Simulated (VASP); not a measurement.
Here is a VASP 6.6.1 calculation.

The input POSCAR:

```
GaP
1.0
    0.0000000000      2.3488048234      2.3488048234
    2.3488048234      0.0000000000      2.3488048234
    2.3488048234      2.3488048234      0.0000000000
Ga P
1 1
Direct
    0.0000000000      0.0000000000      0.0000000000
    0.2500000000      0.2500000000      0.2500000000
```

File INCAR.step1:

```
SYSTEM = GaP
PREC = Accurate
ENCUT = 550
ISMEAR = -1
SIGMA = 0.1
LREAL = .FALSE.
LASPH = .TRUE.
NELM = 120
NBANDS = 16
GGA = PE
ALGO = Normal
EDIFF = 1E-5
LWAVE = .TRUE.
LCHARG = .FALSE.
GGA_COMPAT = .FALSE.
```

Contents of INCAR.step2:

```
SYSTEM = GaP
PREC = Accurate
ENCUT = 550
EDIFF = 1E-6
ISMEAR = -1
SIGMA = 0.1
LREAL = .FALSE.
LASPH = .TRUE.
NELM = 120
ALGO = Normal
ISIF = 2
LWAVE = .FALSE.
LCHARG = .FALSE.
METAGGA = R2SCAN
LMIXTAU = .TRUE.
NBANDS = 16
ISTART = 1
GGA_COMPAT = .FALSE.
```

The input KPOINTS:

```
regular mesh
0
G
  12 12 12
  0 0 0
```

Potentials or basis: VASP PAW PBE potentials, release 64 (Ga_d, P).

The run is started by

```sh
$ cat potpaw_PBE.64/Ga_d/POTCAR potpaw_PBE.64/P/POTCAR > POTCAR
$ cp INCAR.step1 INCAR
$ mpirun -np 1 vasp_std > vasp.out
$ cp INCAR.step2 INCAR
$ mpirun -np 1 vasp_std > vasp.out
```

(1) Estimate the band gap on the k mesh.

(2) What does it give for the pressure?

Results:

(1) 0.57 eV (least direct gap 3.54 eV).

(2) 99.9 GPa.

Caveat: the cell stands under pressure; semilocal functionals underestimate gaps, and a narrow one can read as zero; the PAW data sets were made with another functional, which shifts forces and pressure a little.

Run time: the r2SCAN single point behind this (2 atoms in its input) took 2.9 min on one MPI rank of Intel Xeon (Emerald Rapids). The host was shared, so the time is rough.
